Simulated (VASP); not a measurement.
# B2Pd (P-62m) in VASP: single point with PBE

Aim: the single point of B2Pd with PBE.

Everything below comes from runs of VASP 6.6.1. Logs are shortened: lines on timing, memory, paths and dates and some standing lists are left out, and cuts for length are marked.

## 1. The cell of the first run

It takes space group P-62m (No. 189, hexagonal). The conventional cell has a = 5.183 Å, b = 5.183 Å, c = 3.031 Å, α = 90.00°, β = 90.00°, γ = 120.00°. Within 2.6 Å of B (site symmetry m2m) lie 4 Pd at 1.96 to 2.01 Å and 8 B at 2.30 to 2.40 Å. Within 2.8 Å of B (site symmetry m2m) lie 5 Pd at 2.13 to 2.18 Å and 10 B at 2.30 to 2.71 Å. Within 2.6 Å of Pd (site symmetry -6) lie 9 B at 1.96 to 2.18 Å. Pd (site symmetry -62m) has 9 B at 2.01 to 2.13 Å within 2.7 Å.

## 2. Single point, PBE

INCAR reads:

```
ALGO = Normal
EDIFF = 1E-6
ENCUT = 500
GGA = PE
GGA_COMPAT = F
ISIF = 2
ISMEAR = 0
LASPH = T
LCHARG = F
LREAL = F
LWAVE = F
NBANDS = 34
NELM = 120
PREC = Accurate
SIGMA = 0.1
```

KPOINTS reads:

```
k-points
0
Gamma
  6 6 6
```

POSCAR reads:

```
B2Pd
1.0
    5.1829909107      0.0000000000      0.0000000000
   -2.5914954554      4.4886017963      0.0000000000
    0.0000000000      0.0000000000      3.0311283757
B Pd
6 3
Direct
    0.2560050000      0.0000000000      0.0000000000
    0.7439950000      0.7439950000      0.0000000000
    0.0000000000      0.2560050000      0.0000000000
    0.5890050000      0.0000000000      0.5000000000
    0.4109950000      0.4109950000      0.5000000000
    0.0000000000      0.5890050000      0.5000000000
    0.3333333333      0.6666666667      0.0000000000
    0.6666666667      0.3333333333      0.0000000000
    0.0000000000      0.0000000000      0.5000000000
```

Potentials or basis: VASP PAW PBE potentials, release 64 (B, Pd).

Started as:

```sh
$ cat potpaw_PBE.64/B/POTCAR potpaw_PBE.64/Pd/POTCAR > POTCAR
$ mpirun -np 1 vasp_std > vasp.out
```

OUTCAR:

```text
EDIFF = 1E-6
   ENCUT = 500
   GGA = PE
   ISIF = 2
   ISMEAR = 0
   LASPH = T
   LREAL = F
   NELM = 120
   PREC = Accurate

 ion  position               nearest neighbor table
   1  0.256  0.000  0.000-   7 1.96   8 1.96   9 2.01   9 2.01
   2  0.744  0.744  0.000-   7 1.96   8 1.96   9 2.01   9 2.01
   3  0.000  0.256  0.000-   8 1.96   7 1.96   9 2.01   9 2.01
   4  0.589  0.000  0.500-   9 2.13   8 2.18   8 2.18   7 2.18   7 2.18
   5  0.411  0.411  0.500-   9 2.13   8 2.18   8 2.18   7 2.18   7 2.18
   6  0.000  0.589  0.500-   9 2.13   7 2.18   7 2.18   8 2.18   8 2.18
   7  0.333  0.667  0.000-   1 1.96   3 1.96   2 1.96   6 2.18   6 2.18   4 2.18   4 2.18   5 2.18
                             5 2.18   8 2.99   8 2.99   8 2.99   9 3.35   9 3.35   9 3.35   9 3.35
   8  0.667  0.333  0.000-   3 1.96   1 1.96   2 1.96   4 2.18   4 2.18   6 2.18   6 2.18   5 2.18
                             5 2.18   7 2.99   7 2.99   7 2.99   9 3.35   9 3.35   9 3.35   9 3.35
   9  0.000  0.000  0.500-   1 2.01   1 2.01   2 2.01   2 2.01   3 2.01   3 2.01   4 2.13   5 2.13
                             6 2.13   8 3.35   7 3.35   7 3.35   8 3.35   8 3.35   8 3.35   7 3.35

  LATTYP: Found a hexagonal cell.
 ALAT       =     5.1829909107
 C/A-ratio  =     0.5848222441

  Lattice vectors:

 A1 = (   5.1829909107,   0.0000000000,   0.0000000000)
 A2 = (  -2.5914954554,   4.4886017963,   0.0000000000)
 A3 = (   0.0000000000,   0.0000000000,   3.0311283757)

Analysis of symmetry for initial positions (statically):
=====================================================================
 Subroutine PRICEL returns:
 Original cell was already a primitive cell.

 Routine SETGRP: Setting up the symmetry group for a
 hexagonal supercell.

 Subroutine GETGRP returns: Found 12 space group operations
 (whereof 12 operations were pure point group operations)
 out of a pool of 24 trial point group operations.

The static configuration has the point symmetry D_3h.

Analysis of symmetry for dynamics (positions and initial velocities):
=====================================================================
 Subroutine PRICEL returns:
 Original cell was already a primitive cell.

 Routine SETGRP: Setting up the symmetry group for a
 hexagonal supercell.

 Subroutine GETGRP returns: Found 12 space group operations
 (whereof 12 operations were pure point group operations)
 out of a pool of 24 trial point group operations.

The dynamic configuration has the point symmetry D_3h.

 Subroutine INISYM returns: Found 12 space group operations
 (whereof 12 operations are pure point group operations),
[... 119 lines left out ...]
   TEBEG  =    0.0;   TEEND  =   0.0 temperature during run
   PSTRESS=    0.0 pullay stress
   NELECT =      48.0000    total number of electrons
   NUPDOWN=      -1.0000    fix difference up-down
   EMIN   =  10.00;   EMAX   =-10.00  energy-range for DOS
   EFERMI =   0.00;   METHOD = LEGACY
   ISMEAR =     0;   SIGMA  =   0.10  broadening in eV -4-tet -1-fermi 0-gaus
   EFERMI_NEDOS =   21; number of points for ismear=-14 and -15
   IALGO  =     38    algorithm
   IMIX   =      4    mixing-type and parameters
     AMIX     =   0.40;   BMIX     =  1.00
     AMIX_MAG =   1.60;   BMIX_MAG =  1.00
  volume/ion in A,a.u.               =       7.84        52.87
  Fermi-wavevector in a.u.,A,eV,Ry     =   1.440091  2.721378 28.216610  2.073862
  Thomas-Fermi vector in A             =   2.558874
   LORBIT       =      0    0 simple, 1 ext, 2 COOP (PROOUT), +10 PAW based schemes
   GGA     = PE    functional components
   LHFCALC =     F    Hartree Fock is set to
   AEXX    =    0.0000 exact exchange contribution
   IVDW    =     0    specifies the selected vdW correction
   LEPSILON=     F    determine dielectric tensor
   LRPA    =     F    only Hartree local field effects (RPA)
 non-spin polarized calculation
 Gauss-broadening in eV      SIGMA  =   0.10
  energy-cutoff  :      500.00
  volume of cell :       70.52
 maximum number of plane-waves:      1803
 NGX is ok and might be reduce to    40
   NGX = 19   NGY = 19   NGZ = 11

 number of electron      47.9999994 magnetization

 Free energy of the ion-electron system (eV)
  ---------------------------------------------------
  ext. energy  EPLUGINS =         0.00000000
  ---------------------------------------------------
  free energy    TOTEN  =       -41.73295500 eV

  energy without entropy =      -41.71894278  energy(sigma->0) =      -41.72594889

 E-fermi :  13.4379     XC(G=0): -13.8269

 val. band max:       13.4148053585   @ k =   0.3333   0.0000   0.5000
 cond. band min:      13.4782908643   @ k =   0.0000   0.0000   0.3333
 fundamental gap:      0.0634855058
 Fermi energy:        13.4379357370

 k-point     1 :       0.0000    0.0000    0.0000
  band No.  band energies     occupation
      1      -2.3465      2.00000
      2       2.2938      2.00000
      3       2.4454      2.00000
      4       2.4454      2.00000
      5       2.9753      2.00000
      6       2.9753      2.00000
[... 877 lines left out ...]
     33      18.7258      0.00000
     34      19.1240      0.00000

 [... further k-points ...]

------------------------ aborting loop because EDIFF is reached ----------------------------------------

  FORCE on cell =-STRESS in cart. coord.  units (eV):
  Direction    XX          YY          ZZ          XY          YZ          ZX
  --------------------------------------------------------------------------------------
  -------------------------------------------------------------------------------------
  Total       43.4211491     43.4211491     28.7389471     -0.0000000      0.0000000      0.0000000
  in kB      986.5430438    986.5430438    652.9584988     -0.0000000      0.0000000      0.0000000
  external PRESSURE =     875.3481954 kB  Pullay stress =       0.0000000 kB

 VOLUME and BASIS-vectors are now :
 -----------------------------------------------------------------------------
  energy-cutoff  :      500.00
  volume of cell :       70.52
      direct lattice vectors                 reciprocal lattice vectors
     5.182990911  0.000000000  0.000000000     0.192938791  0.111393263  0.000000000
    -2.591495455  4.488601796  0.000000000     0.000000000  0.222786526  0.000000000
     0.000000000  0.000000000  3.031128376     0.000000000  0.000000000  0.329910144

 POSITION                                       TOTAL-FORCE (eV/Angst)
 -----------------------------------------------------------------------------------
      1.32687      0.00000      0.00000        -0.948647      0.000000     -0.000000
      1.92806      3.33950      0.00000         0.474324      0.821553     -0.000000
     -0.66344      1.14910      0.00000         0.474324     -0.821553      0.000000
      3.05281      0.00000      1.51556         1.206668     -0.000000      0.000000
      1.06509      1.84479      1.51556        -0.603334     -1.045005     -0.000000
     -1.52640      2.64381      1.51556        -0.603334      1.045005     -0.000000
     -0.00000      2.99240      0.00000        -0.000000      0.000000     -0.000000
      2.59150      1.49620      0.00000        -0.000000     -0.000000     -0.000000
      0.00000      0.00000      1.51556        -0.000000     -0.000000     -0.000000
 -----------------------------------------------------------------------------------
    total drift:                               -0.000003     -0.000005      0.000000

  FREE ENERGIE OF THE ION-ELECTRON SYSTEM (eV)
  ---------------------------------------------------
  free  energy   TOTEN  =       -41.7329550046 eV

  energy  without entropy=      -41.7189427824  energy(sigma->0) =      -41.72594889
```

OSZICAR:

```text
N       E                     dE             d eps       ncg     rms          rms(c)
DAV:   1     0.272484997951E+03    0.27248E+03   -0.23208E+04  1904   0.135E+03
DAV:   2    -0.348544256899E+02   -0.30734E+03   -0.28797E+03  2128   0.310E+02
DAV:   3    -0.495263969529E+02   -0.14672E+02   -0.14231E+02  2380   0.653E+01
DAV:   4    -0.497512269924E+02   -0.22483E+00   -0.22382E+00  2224   0.794E+00
DAV:   5    -0.497550124661E+02   -0.37855E-02   -0.37818E-02  2466   0.928E-01    0.469E+01
DAV:   6    -0.433610578327E+02    0.63940E+01   -0.47477E+01  2294   0.554E+01    0.191E+01
DAV:   7    -0.419750928158E+02    0.13860E+01   -0.96680E+00  2160   0.294E+01    0.108E+01
DAV:   8    -0.418159547931E+02    0.15914E+00   -0.71537E-01  2336   0.940E+00    0.457E+00
DAV:   9    -0.417418996717E+02    0.74055E-01   -0.15114E-01  2332   0.503E+00    0.153E+00
DAV:  10    -0.417328824744E+02    0.90172E-02   -0.37459E-02  2288   0.166E+00    0.152E-01
DAV:  11    -0.417329934541E+02   -0.11098E-03   -0.21385E-03  2240   0.335E-01    0.913E-02
DAV:  12    -0.417329662088E+02    0.27245E-04   -0.12792E-04  2278   0.897E-02    0.392E-02
DAV:  13    -0.417329556742E+02    0.10535E-04   -0.30462E-05  2296   0.444E-02    0.162E-02
DAV:  14    -0.417329550046E+02    0.66966E-06   -0.51263E-06  2138   0.214E-02
   1 F= -.41732955E+02 E0= -.41725949E+02  d E =-.140122E-01
```

stdout:

```text
POSCAR found type information on POSCAR B Pd
 POSCAR found :  2 types and       9 ions
 scaLAPACK will be used
 LDA part: xc-table for (Slater+PW92), standard interpolation
 POSCAR, INCAR and KPOINTS ok, starting setup
 FFT: planning ... GRIDC
 FFT: planning ... GRID_SOFT
 FFT: planning ... GRID
 WAVECAR not read
 entering main loop
```

Run time: 63 s. Hardware: 1 thread of Intel Xeon 8481C, shared host; peak memory 0.21 GiB.

What came out:

| Item | Value |
| --- | --- |
| Free energy | -41.7330 eV |
| Pressure | 87.5 GPa |
| Largest force | 1.207 eV/Å |
| Band gap on the k mesh | zero (bands 24 and 25 overlap by 2.79 eV) |

Forces in eV/Å, atoms in the order of the input:
```
B   -0.949  0.000  0.000
B    0.474  0.822  0.000
B    0.474 -0.822  0.000
B    1.207  0.000  0.000
B   -0.603 -1.045  0.000
B   -0.603  1.045  0.000
Pd   0.000  0.000  0.000
Pd   0.000  0.000  0.000
Pd   0.000  0.000  0.000
```

Stress tensor (GPa, compression positive):
```
98.65  0.00  0.00
 0.00 98.65  0.00
 0.00  0.00 65.30
```

Caveat: the stress differs along the axes, from 65 to 99 GPa; forces of over 1 eV/Å act on the atoms, so gaps and moduli don't describe the material at rest.

The gap in the log of VASP goes by the Fermi energy; the results here count the filled bands.